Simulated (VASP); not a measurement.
# Mo (P6/mmm) in VASP: single point with LDA

Aim: the single point of Mo with LDA.

Everything below comes from runs of VASP 6.6.1. Logs are shortened: lines on timing, memory, paths and dates and some standing lists are left out, and cuts for length are marked.

### Step 1. The cell of the first run

The structure is hexagonal, space group P6/mmm (No. 191). The conventional cell has a = 3.240 Å, b = 3.240 Å, c = 6.521 Å, α = 90.00°, β = 90.00°, γ = 120.00°. Mo (site symmetry 6/mmm) has 6 Mo at 3.24 Å within 4.3 Å.

### Step 2. Single point, LDA

INCAR

```
SYSTEM = Mo
PREC = Accurate
ENCUT = 500
EDIFF = 1E-6
ISMEAR = 1
SIGMA = 0.1
LREAL = .FALSE.
LASPH = .TRUE.
NELM = 120
ALGO = Normal
ISIF = 2
LWAVE = .FALSE.
LCHARG = .TRUE.
GGA = CA
LELF = .TRUE.
LVHAR = .TRUE.
NBANDS = 13
GGA_COMPAT = .FALSE.
```

KPOINTS

```
regular mesh
0
G
  8 8 4
  0 0 0
```

POSCAR

```
Mo
1.0
    3.2396540000      0.0000000000      0.0000000000
   -1.6198270000      2.8056230000      0.0000000000
    0.0000000000      0.0000000000      6.5207160000
Mo
1
Direct
    0.0000000000      0.0000000000      0.0000000000
```

Potentials or basis: VASP PAW LDA potentials, release 64 (Mo_sv).

Launch:

```console
cat potpaw_LDA.64/Mo_sv/POTCAR > POTCAR
mpirun -np 1 vasp_std > vasp.out
```

OUTCAR:

```text
SYSTEM = Mo
   PREC = Accurate
   ENCUT = 500
   EDIFF = 1E-6
   ISMEAR = 1
   LREAL = .FALSE.
   LASPH = .TRUE.
   NELM = 120
   ISIF = 2
   GGA = CA

 ion  position               nearest neighbor table
   1  0.000  0.000  0.000-

  LATTYP: Found a hexagonal cell.
 ALAT       =     3.2396540000
 C/A-ratio  =     2.0127816119

  Lattice vectors:

 A1 = (   3.2396540000,   0.0000000000,   0.0000000000)
 A2 = (  -1.6198270000,   2.8056230000,   0.0000000000)
 A3 = (   0.0000000000,   0.0000000000,   6.5207160000)

Analysis of symmetry for initial positions (statically):
=====================================================================
 Subroutine PRICEL returns:
 Original cell was already a primitive cell.

 Routine SETGRP: Setting up the symmetry group for a
 hexagonal supercell.

 Subroutine GETGRP returns: Found 24 space group operations
 (whereof 24 operations were pure point group operations)
 out of a pool of 24 trial point group operations.

The static configuration has the point symmetry D_6h.

Analysis of symmetry for dynamics (positions and initial velocities):
=====================================================================
 Subroutine PRICEL returns:
 Original cell was already a primitive cell.

 Routine SETGRP: Setting up the symmetry group for a
 hexagonal supercell.

 Subroutine GETGRP returns: Found 24 space group operations
 (whereof 24 operations were pure point group operations)
 out of a pool of 24 trial point group operations.

The dynamic configuration has the point symmetry D_6h.

 Subroutine INISYM returns: Found 24 space group operations
 (whereof 24 operations are pure point group operations),
 and found     1 'primitive' translations

----------------------------------------------------------------------------------------

                                     Primitive cell

  volume of cell :      59.2684

  direct lattice vectors                    reciprocal lattice vectors
     3.239654000  0.000000000  0.000000000     0.308674939  0.178213538  0.000000000
    -1.619827000  2.805623000  0.000000000     0.000000000  0.356427075  0.000000000
     0.000000000  0.000000000  6.520716000     0.000000000  0.000000000  0.153357392

  length of vectors
     3.239654000  3.239654291  6.520716000     0.356427107  0.356427075  0.153357392

  position of ions in fractional coordinates (direct lattice)
     0.000000000  0.000000000  0.000000000

  ion indices of the primitive-cell ions
   primitive index   ion index
                 1           1

----------------------------------------------------------------------------------------

 KPOINTS: regular mesh

Automatic generation of k-mesh.
 Grid dimensions read from file:
 generate k-points for:    8    8    4

 Generating k-lattice:

  Cartesian coordinates                     Fractional coordinates (reciprocal lattice)
     0.038584367  0.022276692  0.000000000     0.125000000 -0.000000000  0.000000000
     0.000000000  0.044553384  0.000000000     0.000000000  0.125000000  0.000000000
     0.000000000  0.000000000  0.038339348     0.000000000  0.000000000  0.250000000

  Length of vectors
     0.044553388  0.044553384  0.038339348

  Shift w.r.t. Gamma in fractional coordinates (k-lattice)
     0.000000000  0.000000000  0.000000000

 Subroutine IBZKPT returns following result:
 ===========================================

 Found     30 irreducible k-points:

 Following reciprocal coordinates:
            Coordinates               Weight
  0.000000  0.000000  0.000000      1.000000
  0.125000 -0.000000  0.000000      6.000000
  0.250000 -0.000000  0.000000      6.000000
  0.375000 -0.000000  0.000000      6.000000
  0.500000 -0.000000  0.000000      3.000000
  0.125000  0.125000  0.000000      6.000000
[... 16 lines left out ...]
  0.250000 -0.000000  0.500000      6.000000
  0.375000 -0.000000  0.500000      6.000000
 [... further k-points ...]
   k-points           NKPTS =     30   k-points in BZ     NKDIM =     30   number of bands    NBANDS=     13
   number of dos      NEDOS =    301   number of ions     NIONS =      1
   total plane-waves  NPLWV =  27648
   dimension x,y,z NGX =    24 NGY =   24 NGZ =   48
   dimension x,y,z NGXF=    48 NGYF=   48 NGZF=   96
   ions per type =               1
   NGX,Y,Z   is equivalent  to a cutoff of  12.32, 12.32, 12.24 a.u.
   NGXF,Y,Z  is equivalent  to a cutoff of  24.63, 24.63, 24.48 a.u.
 SYSTEM =  Mo
   PREC   = accura    normal or accurate (medium, high low for compatibility)
   ISTART =      0    job   : 0-new  1-cont  2-samecut
   ICHARG =      2    charge: 1-file 2-atom 10-const
   ISPIN  =      1    spin polarized calculation?
   LNONCOLLINEAR =      F non collinear calculations
   LSORBIT =      F    spin-orbit coupling
   LASPH  =      T    aspherical Exc in radial PAW
   ENCUT  =  500.0 eV  36.75 Ry    6.06 a.u.   5.91  5.91 11.89*2*pi/ulx,y,z
   NELM   =    120;   NELMIN=  2; NELMDL= -5     # of ELM steps
   EDIFF  = 0.1E-05   stopping-criterion for ELM
   LREAL  =      F    real-space projection
   EDIFFG = 0.1E-04   stopping-criterion for IOM
   NSW    =      0    number of steps for IOM
   IBRION =     -1    ionic relax: 0-MD 1-quasi-New 2-CG
   NFREE  =      0    steps in history (QN), initial steepest desc. (CG)
   ISIF   =      2    stress and relaxation
   ISYM   =      2    0-nonsym 1-usesym 2-fastsym
   POTIM  = 0.5000    time-step for ionic-motion
   TEBEG  =    0.0;   TEEND  =   0.0 temperature during run
   PSTRESS=    0.0 pullay stress
   NELECT =      14.0000    total number of electrons
   NUPDOWN=      -1.0000    fix difference up-down
   EMIN   =  10.00;   EMAX   =-10.00  energy-range for DOS
   EFERMI =   0.00;   METHOD = LEGACY
   ISMEAR =     1;   SIGMA  =   0.10  broadening in eV -4-tet -1-fermi 0-gaus
   EFERMI_NEDOS =   21; number of points for ismear=-14 and -15
   IALGO  =     38    algorithm
   IMIX   =      4    mixing-type and parameters
     AMIX     =   0.40;   BMIX     =  1.00
     AMIX_MAG =   1.60;   BMIX_MAG =  1.00
  volume/ion in A,a.u.               =      59.27       399.96
  Fermi-wavevector in a.u.,A,eV,Ry     =   1.011990  1.912385 13.934063  1.024125
  Thomas-Fermi vector in A             =   2.145073
   LORBIT       =      0    0 simple, 1 ext, 2 COOP (PROOUT), +10 PAW based schemes
   GGA     = CA    functional components
   LHFCALC =     F    Hartree Fock is set to
   AEXX    =    0.0000 exact exchange contribution
   IVDW    =     0    specifies the selected vdW correction
   LEPSILON=     F    determine dielectric tensor
   LRPA    =     F    only Hartree local field effects (RPA)
 non-spin polarized calculation
 Methfessel and Paxton  Order N= 1 SIGMA  =   0.10
  energy-cutoff  :      500.00
  volume of cell :       59.27
 maximum number of plane-waves:      1523
 NGX is ok and might be reduce to    24
   NGX = 11   NGY = 11   NGZ = 23

 number of electron      14.0000000 magnetization

 Free energy of the ion-electron system (eV)
  ---------------------------------------------------
  ext. energy  EPLUGINS =         0.00000000
  ---------------------------------------------------
  free energy    TOTEN  =        -6.72662038 eV

  energy without entropy =       -6.72448335  energy(sigma->0) =       -6.72590804

 E-fermi :  -0.1346     XC(G=0):  -6.7226

 val. band max:       -0.1383170435   @ k =   0.3750   0.2500   0.0000
 cond. band min:      -0.1334511434   @ k =   0.3750   0.2500   0.2500
 fundamental gap:      0.0048659001
 Fermi energy:        -0.1345915138

 k-point     1 :       0.0000    0.0000    0.0000
  band No.  band energies     occupation
      1     -60.8939      2.00000
      2     -35.3005      2.00000
      3     -34.8325      2.00000
      4     -34.8325      2.00000
      5      -3.6777      2.00000
      6      -0.9539      2.00000
      7      -0.2002      1.88690
      8      -0.2002      1.88689
      9       0.9876     -0.00000
     10       0.9876     -0.00000
     11       1.6269     -0.00000
     12       4.8197      0.00000
     13      12.5694      0.00000

 k-point     2 :       0.1250   -0.0000    0.0000
  band No.  band energies     occupation
      1     -60.8901      2.00000
      2     -35.2959      2.00000
      3     -34.8694      2.00000
      4     -34.8415      2.00000
      5      -3.2805      2.00000
      6      -0.8160      2.00000
      7      -0.3998      2.00114
      8       0.0739     -0.01204
      9       0.2170     -0.00001
     10       0.9219     -0.00000
     11       2.5756      0.00000
     12       5.0399      0.00000
     13      13.0156      0.00000

 k-point     3 :       0.2500   -0.0000    0.0000
  band No.  band energies     occupation
      1     -60.8811      2.00000
      2     -35.2849      2.00000
      3     -34.9576      2.00000
      4     -34.8631      2.00000
      5      -2.3614      2.00000
      6      -0.6259      2.00000
      7      -0.5754      2.00000
      8      -0.4040      2.00093
      9       0.7680     -0.00000
     10       0.8136     -0.00000
     11       3.9284      0.00000
     12       5.7163      0.00000
     13      10.5306      0.00000
[... 305 lines left out ...]
 k-point    23 :       0.2500   -0.0000    0.5000
  band No.  band energies     occupation
      1     -60.8811      2.00000
      2     -35.2849      2.00000
      3     -34.9576      2.00000
      4     -34.8631      2.00000
      5      -2.3262      2.00000
      6      -0.6534      2.00000
      7      -0.5685      2.00000
      8      -0.2933      2.04735
      9       0.7669     -0.00000
     10       0.8137     -0.00000
     11       2.8240      0.00000
     12       8.6301      0.00000
     13       9.9276      0.00000

 k-point    24 :       0.3750   -0.0000    0.5000
  band No.  band energies     occupation
      1     -60.8720      2.00000
      2     -35.2738      2.00000
      3     -35.0448      2.00000
      4     -34.8847      2.00000
      5      -2.0865      2.00000
      6      -1.1202      2.00000
      7       0.0413     -0.03215
      8       0.6189     -0.00000
      9       0.6643     -0.00000
     10       1.7161     -0.00000
     11       4.2079      0.00000
     12       7.5777      0.00000
     13       8.8948      0.00000

 [... further k-points ...]
[... 5 lines left out ...]
  --------------------------------------------------------------------------------------
  -------------------------------------------------------------------------------------
  Total       -8.6777335     -8.6777356     -0.1195264      0.0000000      0.0000000      0.0000000
  in kB     -234.5814488   -234.5815051     -3.2311069      0.0000000      0.0000000      0.0000000
  external PRESSURE =    -157.4646869 kB  Pullay stress =       0.0000000 kB

 VOLUME and BASIS-vectors are now :
 -----------------------------------------------------------------------------
  energy-cutoff  :      500.00
  volume of cell :       59.27
      direct lattice vectors                 reciprocal lattice vectors
     3.239654000  0.000000000  0.000000000     0.308674939  0.178213538  0.000000000
    -1.619827000  2.805623000  0.000000000     0.000000000  0.356427075  0.000000000
     0.000000000  0.000000000  6.520716000     0.000000000  0.000000000  0.153357392

 POSITION                                       TOTAL-FORCE (eV/Angst)
 -----------------------------------------------------------------------------------
      0.00000      0.00000      0.00000         0.000000      0.000000      0.000000
 -----------------------------------------------------------------------------------
    total drift:                                0.000000     -0.000000     -0.000000

  FREE ENERGIE OF THE ION-ELECTRON SYSTEM (eV)
  ---------------------------------------------------
  free  energy   TOTEN  =        -6.7266203805 eV

  energy  without entropy=       -6.7244833458  energy(sigma->0) =       -6.72590804
```

It took 26 s on 1 thread of AMD EPYC 7R43 (Zen 3), shared host; peak memory 0.11 GiB.

Results:

| Item | Value |
| --- | --- |
| Free energy | -6.7266 eV |
| Pressure | -15.7 GPa |
| Band gap on the k mesh | zero (band 7 reaches 0.19 eV, above the bottom of band 8 at -0.40 eV) |
